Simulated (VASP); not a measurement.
# InP (F-43m) in VASP: further runs

InP is run at these levels: r2SCAN+rVV10; tasks: single point, relaxation of cell and atoms.

Everything below comes from runs of VASP 6.6.1. Logs are shortened: lines on timing, memory, paths and dates and some standing lists are left out, and cuts for length are marked.

## Step 1: The cell of the first run

The structure is cubic, space group F-43m (No. 216). The conventional cell has a = 5.886 Å, b = 5.886 Å, c = 5.886 Å, α = 90.00°, β = 90.00°, γ = 90.00°. In (site symmetry -43m) has 4 P at 2.55 Å within 3.4 Å. P (site symmetry -43m) has 4 In at 2.55 Å within 3.4 Å.

## Step 2: Single point, r2SCAN+rVV10

Contents of POSCAR:

```
InP
1.0
    0.0000000000      2.9429201755      2.9429201755
    2.9429201755      0.0000000000      2.9429201755
    2.9429201755      2.9429201755      0.0000000000
In P
1 1
Direct
    0.0000000000      0.0000000000      0.0000000000
    0.2500000000      0.2500000000      0.2500000000
```

Contents of INCAR.step1:

```
SYSTEM = InP
  PREC = Accurate
  ENCUT = 550
  ISMEAR = -1
  SIGMA = 0.03
  LREAL = .FALSE.
  LASPH = .TRUE.
  NELM = 120
  NBANDS = 16
  GGA = PE
  ALGO = Normal
  EDIFF = 1E-5
  LWAVE = .TRUE.
  LCHARG = .FALSE.
  GGA_COMPAT = .FALSE.
```

Contents of INCAR.step2:

```
SYSTEM = InP
  PREC = Accurate
  ENCUT = 550
  EDIFF = 1E-6
  ISMEAR = -1
  SIGMA = 0.03
  LREAL = .FALSE.
  LASPH = .TRUE.
  NELM = 120
  ALGO = Normal
  ISIF = 2
  LWAVE = .FALSE.
  LCHARG = .FALSE.
  METAGGA = R2SCAN
  LMIXTAU = .TRUE.
  LUSE_VDW = .TRUE.
  IVDW_NL = 2
  BPARAM = 11.95
  CPARAM = 0.0093
  NBANDS = 16
  ISTART = 1
  GGA_COMPAT = .FALSE.
```

Contents of KPOINTS:

```
Automatic mesh
0
G
  8 8 8
  0 0 0
```

Potentials or basis: VASP PAW PBE potentials, release 64 (In_d, P).

Launch:

```sh
cat potpaw_PBE.64/In_d/POTCAR potpaw_PBE.64/P/POTCAR > POTCAR
cp INCAR.step1 INCAR
mpirun -np 1 vasp_std > vasp.out
cp INCAR.step2 INCAR
mpirun -np 1 vasp_std > vasp.out
```

OUTCAR:

```text
SYSTEM = InP
   PREC = Accurate
   ENCUT = 550
   EDIFF = 1E-6
   ISMEAR = -1
   LREAL = .FALSE.
   LASPH = .TRUE.
   NELM = 120
   ISIF = 2
   METAGGA = R2SCAN
   IVDW_NL = 2
   BPARAM = 11.95
   ISTART = 1

 ion  position               nearest neighbor table
   1  0.000  0.000  0.000-   2 2.55   2 2.55   2 2.55   2 2.55
   2  0.250  0.250  0.250-   1 2.55   1 2.55   1 2.55   1 2.55

  LATTYP: Found a face centered cubic cell.
 ALAT       =     5.8858403510

  Lattice vectors:

 A1 = (   0.0000000000,   2.9429201755,   2.9429201755)
 A2 = (   2.9429201755,   0.0000000000,   2.9429201755)
 A3 = (   2.9429201755,   2.9429201755,   0.0000000000)

Analysis of symmetry for initial positions (statically):
=====================================================================
 Subroutine PRICEL returns:
 Original cell was already a primitive cell.

 Routine SETGRP: Setting up the symmetry group for a
 face centered cubic supercell.

 Subroutine GETGRP returns: Found 24 space group operations
 (whereof 24 operations were pure point group operations)
 out of a pool of 48 trial point group operations.

The static configuration has the point symmetry T_d .

Analysis of symmetry for dynamics (positions and initial velocities):
=====================================================================
 Subroutine PRICEL returns:
 Original cell was already a primitive cell.

 Routine SETGRP: Setting up the symmetry group for a
 face centered cubic supercell.

 Subroutine GETGRP returns: Found 24 space group operations
 (whereof 24 operations were pure point group operations)
 out of a pool of 48 trial point group operations.

The dynamic configuration has the point symmetry T_d .

 Subroutine INISYM returns: Found 24 space group operations
 (whereof 24 operations are pure point group operations),
 and found     1 'primitive' translations

----------------------------------------------------------------------------------------

                                     Primitive cell

  volume of cell :      50.9760

  direct lattice vectors                    reciprocal lattice vectors
     0.000000000  2.942920175  2.942920175    -0.169899274  0.169899274  0.169899274
     2.942920175  0.000000000  2.942920175     0.169899274 -0.169899274  0.169899274
     2.942920175  2.942920175  0.000000000     0.169899274  0.169899274 -0.169899274

  length of vectors
     4.161917625  4.161917625  4.161917625     0.294274174  0.294274174  0.294274174

  position of ions in fractional coordinates (direct lattice)
     0.000000000  0.000000000  0.000000000
     0.250000000  0.250000000  0.250000000

  ion indices of the primitive-cell ions
   primitive index   ion index
                 1           1
                 2           2

----------------------------------------------------------------------------------------

 KPOINTS: Automatic mesh

Automatic generation of k-mesh.
 Grid dimensions read from file:
 generate k-points for:    8    8    8

 Generating k-lattice:

  Cartesian coordinates                     Fractional coordinates (reciprocal lattice)
    -0.021237409  0.021237409  0.021237409     0.125000000  0.000000000  0.000000000
     0.021237409 -0.021237409  0.021237409     0.000000000  0.125000000  0.000000000
     0.021237409  0.021237409 -0.021237409     0.000000000  0.000000000  0.125000000

  Length of vectors
     0.036784272  0.036784272  0.036784272

  Shift w.r.t. Gamma in fractional coordinates (k-lattice)
     0.000000000  0.000000000  0.000000000

 Subroutine IBZKPT returns following result:
 ===========================================

 Found     29 irreducible k-points:

 Following reciprocal coordinates:
            Coordinates               Weight
  0.000000  0.000000  0.000000      1.000000
  0.125000  0.000000  0.000000      8.000000
  0.250000  0.000000  0.000000      8.000000
  0.375000  0.000000  0.000000      8.000000
  0.500000  0.000000  0.000000      4.000000
  0.125000  0.125000  0.000000      6.000000
[... 16 lines left out ...]
  0.500000  0.250000  0.125000     48.000000
 -0.375000  0.250000  0.125000     24.000000
 [... further k-points ...]
   k-points           NKPTS =     29   k-points in BZ     NKDIM =     29   number of bands    NBANDS=     16
   number of dos      NEDOS =    301   number of ions     NIONS =      2
   total plane-waves  NPLWV =  32768
   dimension x,y,z NGX =    32 NGY =   32 NGZ =   32
   dimension x,y,z NGXF=    64 NGYF=   64 NGZF=   64
   ions per type =               1   1
   NGX,Y,Z   is equivalent  to a cutoff of  12.78, 12.78, 12.78 a.u.
   NGXF,Y,Z  is equivalent  to a cutoff of  25.56, 25.56, 25.56 a.u.
 SYSTEM =  InP
   PREC   = accura    normal or accurate (medium, high low for compatibility)
   ISTART =      1    job   : 0-new  1-cont  2-samecut
   ICHARG =      0    charge: 1-file 2-atom 10-const
   ISPIN  =      1    spin polarized calculation?
   LNONCOLLINEAR =      F non collinear calculations
   LSORBIT =      F    spin-orbit coupling
   LASPH  =      T    aspherical Exc in radial PAW
   ENCUT  =  550.0 eV  40.42 Ry    6.36 a.u.   7.96  7.96  7.96*2*pi/ulx,y,z
   NELM   =    120;   NELMIN=  2; NELMDL=  0     # of ELM steps
   EDIFF  = 0.1E-05   stopping-criterion for ELM
   LREAL  =      F    real-space projection
   EDIFFG = 0.1E-04   stopping-criterion for IOM
   NSW    =      0    number of steps for IOM
   IBRION =     -1    ionic relax: 0-MD 1-quasi-New 2-CG
   NFREE  =      0    steps in history (QN), initial steepest desc. (CG)
   ISIF   =      2    stress and relaxation
   ISYM   =      2    0-nonsym 1-usesym 2-fastsym
   POTIM  = 0.5000    time-step for ionic-motion
   TEBEG  =    0.0;   TEEND  =   0.0 temperature during run
   PSTRESS=    0.0 pullay stress
   NELECT =      18.0000    total number of electrons
   NUPDOWN=      -1.0000    fix difference up-down
   EMIN   =  10.00;   EMAX   =-10.00  energy-range for DOS
   EFERMI =   0.00;   METHOD = LEGACY
   ISMEAR =    -1;   SIGMA  =   0.03  broadening in eV -4-tet -1-fermi 0-gaus
   EFERMI_NEDOS =   21; number of points for ismear=-14 and -15
   IALGO  =     38    algorithm
   IMIX   =      4    mixing-type and parameters
     AMIX     =   0.40;   BMIX     =  1.00
     AMIX_MAG =   1.60;   BMIX_MAG =  1.00
  volume/ion in A,a.u.               =      25.49       172.00
  Fermi-wavevector in a.u.,A,eV,Ry     =   1.157117  2.186634 18.217102  1.338919
  Thomas-Fermi vector in A             =   2.293731
   LORBIT       =      0    0 simple, 1 ext, 2 COOP (PROOUT), +10 PAW based schemes
   METAGGA = R2SCAN    functional components
   LHFCALC =     F    Hartree Fock is set to
   AEXX    =    0.0000 exact exchange contribution
   IVDW_NL    =     2    kernel type
   BPARAM     =11.9500
   IVDW    =     0    specifies the selected vdW correction
   LEPSILON=     F    determine dielectric tensor
   LRPA    =     F    only Hartree local field effects (RPA)
 non-spin polarized calculation
  energy-cutoff  :      550.00
  volume of cell :       50.98
 maximum number of plane-waves:      1524
   NGX = 15   NGY = 15   NGZ = 15

 number of electron      18.0000008 magnetization

 Free energy of the ion-electron system (eV)
  ---------------------------------------------------
  ext. energy  EPLUGINS =         0.00000000
  ---------------------------------------------------
  free energy    TOTEN  =       -31.81156024 eV

  energy without entropy =      -31.81156024  energy(sigma->0) =      -31.81156024

 E-fermi :   5.4114     XC(G=0):  -9.8837

 val. band max:        4.8622446868   @ k =   0.0000   0.0000   0.0000
 cond. band min:       5.9283870585   @ k =   0.0000   0.0000   0.0000
 fundamental gap:      1.0661423717
 Fermi energy:         5.4113986853

 k-point     1 :       0.0000    0.0000    0.0000
  band No.  band energies     occupation
      1      -9.7515      2.00000
      2      -9.7515      2.00000
      3      -9.7515      2.00000
      4      -9.5783      2.00000
      5      -9.5783      2.00000
      6      -7.0585      2.00000
[... 8 lines left out ...]
     15      14.7504      0.00000
     16      14.7504      0.00000

 k-point     2 :       0.1250    0.0000    0.0000
  band No.  band energies     occupation
      1      -9.7724      2.00000
      2      -9.7437      2.00000
      3      -9.7437      2.00000
      4      -9.5782      2.00000
      5      -9.5782      2.00000
      6      -6.8732      2.00000
[... 8 lines left out ...]
     15      14.0862      0.00000
     16      14.6328      0.00000

 k-point     3 :       0.2500    0.0000    0.0000
  band No.  band energies     occupation
      1      -9.8198      2.00000
      2      -9.7268      2.00000
      3      -9.7268      2.00000
      4      -9.5757      2.00000
      5      -9.5757      2.00000
      6      -6.3578      2.00000
[... 8 lines left out ...]
     15      13.8638      0.00000
     16      14.3817      0.00000

 k-point     4 :       0.3750    0.0000    0.0000
  band No.  band energies     occupation
      1      -9.8635      2.00000
      2      -9.7135      2.00000
      3      -9.7135      2.00000
      4      -9.5695      2.00000
      5      -9.5695      2.00000
      6      -5.6737      2.00000
[... 8 lines left out ...]
     15      14.8575      0.00000
     16      14.8575      0.00000

 k-point     5 :       0.5000    0.0000    0.0000
  band No.  band energies     occupation
      1      -9.8808      2.00000
      2      -9.7091      2.00000
      3      -9.7091      2.00000
      4      -9.5656      2.00000
      5      -9.5656      2.00000
      6      -5.2879      2.00000
[... 8 lines left out ...]
     15      16.0523      0.00000
     16      16.0523      0.00000

 k-point     6 :       0.1250    0.1250    0.0000
  band No.  band energies     occupation
      1      -9.7872      2.00000
      2      -9.7362      2.00000
      3      -9.7362      2.00000
      4      -9.5844      2.00000
      5      -9.5730      2.00000
      6      -6.8121      2.00000
[... 8 lines left out ...]
     15      14.9023      0.00000
     16      15.0651      0.00000
[... 267 lines left out ...]
 k-point    21 :       0.5000    0.5000    0.0000
  band No.  band energies     occupation
      1      -9.9504      2.00000
      2      -9.6427      2.00000
      3      -9.6427      2.00000
      4      -9.6298      2.00000
      5      -9.5421      2.00000
      6      -4.6235      2.00000
[... 8 lines left out ...]
     15      16.1799      0.00000
     16      17.2215      0.00000

 k-point    22 :       0.3750    0.2500    0.1250
  band No.  band energies     occupation
      1      -9.8609      2.00000
      2      -9.7065      2.00000
      3      -9.7000      2.00000
      4      -9.5937      2.00000
      5      -9.5629      2.00000
      6      -5.9316      2.00000
[... 8 lines left out ...]
     15      15.5633      0.00000
     16      17.0193      0.00000

 k-point    23 :       0.5000    0.2500    0.1250
  band No.  band energies     occupation
      1      -9.8874      2.00000
      2      -9.6996      2.00000
      3      -9.6846      2.00000
      4      -9.5901      2.00000
      5      -9.5628      2.00000
      6      -5.3078      2.00000
[... 8 lines left out ...]
     15      16.2390      0.00000
     16      16.7981      0.00000

 k-point    24 :      -0.3750    0.2500    0.1250
  band No.  band energies     occupation
      1      -9.8970      2.00000
      2      -9.6983      2.00000
      3      -9.6790      2.00000
      4      -9.5844      2.00000
      5      -9.5654      2.00000
      6      -4.9641      2.00000
[... 8 lines left out ...]
     15      16.0613      0.00000
     16      16.7637      0.00000

 [... further k-points ...]

------------------------ aborting loop because EDIFF is reached ----------------------------------------

  FORCE on cell =-STRESS in cart. coord.  units (eV):
  Direction    XX          YY          ZZ          XY          YZ          ZX
  --------------------------------------------------------------------------------------
  -------------------------------------------------------------------------------------
  Total       -0.0108630     -0.0108630     -0.0108630      0.0000000      0.0000000     -0.0000000
  in kB       -0.3414252     -0.3414252     -0.3414252      0.0000000      0.0000000     -0.0000000
  external PRESSURE =      -0.3414252 kB  Pullay stress =       0.0000000 kB

 VOLUME and BASIS-vectors are now :
 -----------------------------------------------------------------------------
  energy-cutoff  :      550.00
  volume of cell :       50.98
      direct lattice vectors                 reciprocal lattice vectors
     0.000000000  2.942920175  2.942920175    -0.169899274  0.169899274  0.169899274
     2.942920175  0.000000000  2.942920175     0.169899274 -0.169899274  0.169899274
     2.942920175  2.942920175  0.000000000     0.169899274  0.169899274 -0.169899274

 POSITION                                       TOTAL-FORCE (eV/Angst)
 -----------------------------------------------------------------------------------
      0.00000      0.00000      0.00000        -0.000000     -0.000000     -0.000000
      1.47146      1.47146      1.47146         0.000000      0.000000      0.000000
 -----------------------------------------------------------------------------------
    total drift:                               -0.000000     -0.000000     -0.000000

  FREE ENERGIE OF THE ION-ELECTRON SYSTEM (eV)
  ---------------------------------------------------
  free  energy   TOTEN  =       -31.8115602401 eV

  energy  without entropy=      -31.8115602399  energy(sigma->0) =      -31.81156024
```

Wall time 3.2 min (1 thread of Intel Xeon 8259CL, shared host); peak memory 0.33 GiB.

Results:

| Item | Value |
| --- | --- |
| Free energy | -31.8116 eV |
| Pressure | 0.0 GPa |
| Band gap on the k mesh | 1.07 eV |

Levels at points of the mesh, in eV from the valence-band top:
```tsv
k point	band 7	band 8	band 9	band 10	band 11	band 12
(0.00, 0.00, 0.00)	0.00	0.00	0.00	1.07	4.42	4.42
(0.50, 0.00, 0.00)	-5.83	-0.99	-0.99	1.80	5.13	5.13
(0.50, 0.50, 0.00)	-5.83	-2.38	-2.38	1.97	2.51	9.75
```

Caveat: the PAW data sets were made with another functional, which shifts forces and pressure a little; spin-orbit coupling is left out, which moves the levels of the heavy elements.

(Continued in part 2 of 2.)
